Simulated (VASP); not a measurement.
# CsCl (Fm-3m) in VASP: single point with LDA

Aim: the single point of CsCl with LDA.

Program: VASP 6.6.1. These are calculated values, not measurements. Logs are shortened: lines on timing, memory, paths and dates and some standing lists are left out, and cuts for length are marked.

## Step 1: The cell of the first run

Symmetry: Fm-3m, No. 225, cubic system. The conventional cell has a = 7.158 Å, b = 7.158 Å, c = 7.158 Å, α = 90.00°, β = 90.00°, γ = 90.00°. Within 4.7 Å of Cs (site symmetry m-3m) lie 6 Cl at 3.58 Å. Cl (site symmetry m-3m) has 6 Cs at 3.58 Å within 4.7 Å.

## Step 2: Single point, LDA (45.84 Å³/atom)

The input, INCAR:

```
ALGO = Normal
EDIFF = 1E-6
ENCUT = 500
GGA_COMPAT = False
ISIF = 2
ISMEAR = -1
LASPH = True
LCHARG = True
LELF = True
LREAL = False
LVHAR = True
LWAVE = False
NBANDS = 15
NELM = 120
PREC = Accurate
SIGMA = 0.02
```

The input, KPOINTS:

```
k-points
0
Gamma
  6 6 6
```

The input, POSCAR:

```
CsCl
1.0
    0.0000000000      3.5788410067      3.5788410067
    3.5788410067      0.0000000000      3.5788410067
    3.5788410067      3.5788410067      0.0000000000
Cs Cl
1 1
Direct
    0.0000000000      0.0000000000      0.0000000000
    0.5000000000      0.5000000000      0.5000000000
```

Potentials or basis: VASP PAW LDA potentials, release 64 (Cs_sv, Cl).

Command:

```console
cat potpaw_LDA.64/Cs_sv/POTCAR potpaw_LDA.64/Cl/POTCAR > POTCAR
mpirun -np 1 vasp_std > vasp.out
```

OUTCAR:

```text
EDIFF = 1E-6
   ENCUT = 500
   ISIF = 2
   ISMEAR = -1
   LASPH = True
   LREAL = False
   NELM = 120
   PREC = Accurate

 ion  position               nearest neighbor table
   1  0.000  0.000  0.000-
   2  0.500  0.500  0.500-

  LATTYP: Found a face centered cubic cell.
 ALAT       =     7.1576820134

  Lattice vectors:

 A1 = (   0.0000000000,   3.5788410067,   3.5788410067)
 A2 = (   3.5788410067,   0.0000000000,   3.5788410067)
 A3 = (   3.5788410067,   3.5788410067,   0.0000000000)

Analysis of symmetry for initial positions (statically):
=====================================================================
 Subroutine PRICEL returns:
 Original cell was already a primitive cell.

 Routine SETGRP: Setting up the symmetry group for a
 face centered cubic supercell.

 Subroutine GETGRP returns: Found 48 space group operations
 (whereof 48 operations were pure point group operations)
 out of a pool of 48 trial point group operations.

The static configuration has the point symmetry O_h .

Analysis of symmetry for dynamics (positions and initial velocities):
=====================================================================
 Subroutine PRICEL returns:
 Original cell was already a primitive cell.

 Routine SETGRP: Setting up the symmetry group for a
 face centered cubic supercell.

 Subroutine GETGRP returns: Found 48 space group operations
 (whereof 48 operations were pure point group operations)
 out of a pool of 48 trial point group operations.

The dynamic configuration has the point symmetry O_h .

 Subroutine INISYM returns: Found 48 space group operations
 (whereof 48 operations are pure point group operations),
 and found     1 'primitive' translations

----------------------------------------------------------------------------------------

                                     Primitive cell

  volume of cell :      91.6763

  direct lattice vectors                    reciprocal lattice vectors
     0.000000000  3.578841007  3.578841007    -0.139710034  0.139710034  0.139710034
     3.578841007  0.000000000  3.578841007     0.139710034 -0.139710034  0.139710034
     3.578841007  3.578841007  0.000000000     0.139710034  0.139710034 -0.139710034

  length of vectors
     5.061245489  5.061245489  5.061245489     0.241984878  0.241984878  0.241984878

  position of ions in fractional coordinates (direct lattice)
     0.000000000  0.000000000  0.000000000
     0.500000000  0.500000000  0.500000000

  ion indices of the primitive-cell ions
   primitive index   ion index
                 1           1
                 2           2

----------------------------------------------------------------------------------------

 KPOINTS: k-points

Automatic generation of k-mesh.
 Grid dimensions read from file:
 generate k-points for:    6    6    6

 Generating k-lattice:

  Cartesian coordinates                     Fractional coordinates (reciprocal lattice)
    -0.023285006  0.023285006  0.023285006     0.166666667  0.000000000  0.000000000
     0.023285006 -0.023285006  0.023285006     0.000000000  0.166666667  0.000000000
     0.023285006  0.023285006 -0.023285006     0.000000000  0.000000000  0.166666667

  Length of vectors
     0.040330813  0.040330813  0.040330813

  Shift w.r.t. Gamma in fractional coordinates (k-lattice)
     0.000000000  0.000000000  0.000000000

 Subroutine IBZKPT returns following result:
 ===========================================

 Found     16 irreducible k-points:

 Following reciprocal coordinates:
            Coordinates               Weight
  0.000000  0.000000  0.000000      1.000000
  0.166667  0.000000  0.000000      8.000000
  0.333333  0.000000  0.000000      8.000000
  0.500000  0.000000  0.000000      4.000000
  0.166667  0.166667  0.000000      6.000000
  0.333333  0.166667  0.000000     24.000000
[... 8 lines left out ...]
 -0.333333  0.333333  0.166667     24.000000
 -0.333333  0.500000  0.166667     12.000000
   k-points           NKPTS =     16   k-points in BZ     NKDIM =     16   number of bands    NBANDS=     15
   number of dos      NEDOS =    301   number of ions     NIONS =      2
   total plane-waves  NPLWV =  64000
   dimension x,y,z NGX =    40 NGY =   40 NGZ =   40
   dimension x,y,z NGXF=    80 NGYF=   80 NGZF=   80
   ions per type =               1   1
   NGX,Y,Z   is equivalent  to a cutoff of  13.14, 13.14, 13.14 a.u.
   NGXF,Y,Z  is equivalent  to a cutoff of  26.28, 26.28, 26.28 a.u.
 SYSTEM =  unknown system
   PREC   = accura    normal or accurate (medium, high low for compatibility)
   ISTART =      0    job   : 0-new  1-cont  2-samecut
   ICHARG =      2    charge: 1-file 2-atom 10-const
   ISPIN  =      1    spin polarized calculation?
   LNONCOLLINEAR =      F non collinear calculations
   LSORBIT =      F    spin-orbit coupling
   LASPH  =      T    aspherical Exc in radial PAW
   ENCUT  =  500.0 eV  36.75 Ry    6.06 a.u.   9.23  9.23  9.23*2*pi/ulx,y,z
   NELM   =    120;   NELMIN=  2; NELMDL= -5     # of ELM steps
   EDIFF  = 0.1E-05   stopping-criterion for ELM
   LREAL  =      F    real-space projection
   EDIFFG = 0.1E-04   stopping-criterion for IOM
   NSW    =      0    number of steps for IOM
   IBRION =     -1    ionic relax: 0-MD 1-quasi-New 2-CG
   NFREE  =      0    steps in history (QN), initial steepest desc. (CG)
   ISIF   =      2    stress and relaxation
   ISYM   =      2    0-nonsym 1-usesym 2-fastsym
   POTIM  = 0.5000    time-step for ionic-motion
   TEBEG  =    0.0;   TEEND  =   0.0 temperature during run
   PSTRESS=    0.0 pullay stress
   NELECT =      16.0000    total number of electrons
   NUPDOWN=      -1.0000    fix difference up-down
   EMIN   =  10.00;   EMAX   =-10.00  energy-range for DOS
   EFERMI =   0.00;   METHOD = LEGACY
   ISMEAR =    -1;   SIGMA  =   0.02  broadening in eV -4-tet -1-fermi 0-gaus
   EFERMI_NEDOS =   21; number of points for ismear=-14 and -15
   IALGO  =     38    algorithm
   IMIX   =      4    mixing-type and parameters
     AMIX     =   0.40;   BMIX     =  1.00
     AMIX_MAG =   1.60;   BMIX_MAG =  1.00
  volume/ion in A,a.u.               =      45.84       309.33
  Fermi-wavevector in a.u.,A,eV,Ry     =   0.914876  1.728866 11.388060  0.836999
  Thomas-Fermi vector in A             =   2.039554
   LORBIT       =      0    0 simple, 1 ext, 2 COOP (PROOUT), +10 PAW based schemes
   GGA     = CA    functional components
   LHFCALC =     F    Hartree Fock is set to
   AEXX    =    0.0000 exact exchange contribution
   IVDW    =     0    specifies the selected vdW correction
   LEPSILON=     F    determine dielectric tensor
   LRPA    =     F    only Hartree local field effects (RPA)
 non-spin polarized calculation
  energy-cutoff  :      500.00
  volume of cell :       91.68
 maximum number of plane-waves:      2357
 NGX is ok and might be reduce to    40
   NGX = 19   NGY = 19   NGZ = 19

 number of electron      16.0000000 magnetization

 Free energy of the ion-electron system (eV)
  ---------------------------------------------------
  ext. energy  EPLUGINS =         0.00000000
  ---------------------------------------------------
  free energy    TOTEN  =        -7.13439590 eV

  energy without entropy =       -7.13439590  energy(sigma->0) =       -7.13439590

 E-fermi :  -1.4868     XC(G=0):  -7.3850

 val. band max:       -2.0072243204   @ k =   0.0000   0.0000   0.0000
 cond. band min:       2.3260219281   @ k =   0.0000   0.0000   0.0000
 fundamental gap:      4.3332462485
 Fermi energy:        -1.4867583259

 k-point     1 :       0.0000    0.0000    0.0000
  band No.  band energies     occupation
      1     -21.0340      2.00000
      2     -13.7333      2.00000
      3      -7.7551      2.00000
      4      -7.7551      2.00000
      5      -7.7551      2.00000
      6      -2.0072      2.00000
      7      -2.0072      2.00000
      8      -2.0072      2.00000
      9       2.3260      0.00000
     10       4.7498      0.00000
     11       4.7498      0.00000
     12       4.7498      0.00000
     13       5.6623      0.00000
     14       5.6623      0.00000
     15       8.2001      0.00000

 k-point     2 :       0.1667    0.0000    0.0000
  band No.  band energies     occupation
      1     -21.0278      2.00000
      2     -13.7437      2.00000
      3      -7.7837      2.00000
      4      -7.7588      2.00000
      5      -7.7588      2.00000
      6      -2.1884      2.00000
      7      -2.0891      2.00000
      8      -2.0891      2.00000
      9       2.8734      0.00000
     10       4.6074      0.00000
     11       5.0365      0.00000
     12       5.0365      0.00000
     13       6.0141      0.00000
     14       6.0141      0.00000
     15       9.0929      0.00000

 k-point     3 :       0.3333    0.0000    0.0000
  band No.  band energies     occupation
      1     -21.0153      2.00000
      2     -13.7647      2.00000
      3      -7.8405      2.00000
      4      -7.7659      2.00000
      5      -7.7659      2.00000
      6      -2.4872      2.00000
      7      -2.2435      2.00000
      8      -2.2435      2.00000
      9       4.0435      0.00000
     10       4.6710      0.00000
     11       5.7806      0.00000
     12       5.7806      0.00000
     13       6.9275      0.00000
     14       6.9275      0.00000
     15       9.3531      0.00000
[... 199 lines left out ...]
 k-point    15 :      -0.3333    0.3333    0.1667
  band No.  band energies     occupation
      1     -21.0038      2.00000
      2     -13.7529      2.00000
      3      -7.9653      2.00000
      4      -7.9476      2.00000
      5      -7.7873      2.00000
      6      -2.3949      2.00000
      7      -2.1457      2.00000
      8      -2.1182      2.00000
      9       4.5207      0.00000
     10       4.6352      0.00000
     11       5.7988      0.00000
     12       6.7385      0.00000
     13       7.2416      0.00000
     14       7.6622      0.00000
     15       8.4931      0.00000

 k-point    16 :      -0.3333    0.5000    0.1667
  band No.  band energies     occupation
      1     -21.0022      2.00000
      2     -13.7418      2.00000
      3      -8.0561      2.00000
      4      -7.9494      2.00000
      5      -7.8141      2.00000
      6      -2.2754      2.00000
      7      -2.0572      2.00000
      8      -2.0371      2.00000
      9       3.8385      0.00000
     10       5.2977      0.00000
     11       5.3828      0.00000
     12       6.7930      0.00000
     13       7.2102      0.00000
     14       7.8608      0.00000
     15       8.5832      0.00000

------------------------ aborting loop because EDIFF is reached ----------------------------------------

  FORCE on cell =-STRESS in cart. coord.  units (eV):
  Direction    XX          YY          ZZ          XY          YZ          ZX
  --------------------------------------------------------------------------------------
  -------------------------------------------------------------------------------------
  Total       -1.2439343     -1.2439343     -1.2439343     -0.0000000     -0.0000000     -0.0000000
  in kB      -21.7395638    -21.7395638    -21.7395638     -0.0000000     -0.0000000     -0.0000000
  external PRESSURE =     -21.7395638 kB  Pullay stress =       0.0000000 kB

 VOLUME and BASIS-vectors are now :
 -----------------------------------------------------------------------------
  energy-cutoff  :      500.00
  volume of cell :       91.68
      direct lattice vectors                 reciprocal lattice vectors
     0.000000000  3.578841007  3.578841007    -0.139710034  0.139710034  0.139710034
     3.578841007  0.000000000  3.578841007     0.139710034 -0.139710034  0.139710034
     3.578841007  3.578841007  0.000000000     0.139710034  0.139710034 -0.139710034

 POSITION                                       TOTAL-FORCE (eV/Angst)
 -----------------------------------------------------------------------------------
      0.00000      0.00000      0.00000         0.000000     -0.000000     -0.000000
      3.57884      3.57884      3.57884        -0.000000      0.000000      0.000000
 -----------------------------------------------------------------------------------
    total drift:                                0.000000     -0.000000      0.000000

  FREE ENERGIE OF THE ION-ELECTRON SYSTEM (eV)
  ---------------------------------------------------
  free  energy   TOTEN  =        -7.1343959036 eV

  energy  without entropy=       -7.1343959036  energy(sigma->0) =       -7.13439590
```

Run time: 22 s. Hardware: 1 thread of Intel Xeon Platinum 8259CL at 2.50GHz (Skylake/Cascade Lake), shared host; peak memory 0.19 GiB.

Results:

```yaml
Free_energy: -7.1344 eV
Pressure: -2.2 GPa
Band_gap_on_the_k_mesh: 4.33 eV
```

Levels at points of the mesh, in eV from the valence-band top:
```
           k point  band 4  band 5  band 6  band 7  band 8  band 9  band 10  band 11  band 12  band 13
(0.00, 0.00, 0.00)   -5.75   -5.75    0.00    0.00    0.00    4.33     6.76     6.76     6.76     7.67
(0.50, 0.00, 0.00)   -5.76   -5.76   -0.61   -0.31   -0.31    6.49     7.19     8.33     8.33    10.10
(0.50, 0.50, 0.00)   -5.89   -5.89   -0.05    0.00    0.00    5.25     6.83     8.46     8.65     9.23
```

Caveat: spin-orbit coupling is left out, which moves the levels of the heavy elements.
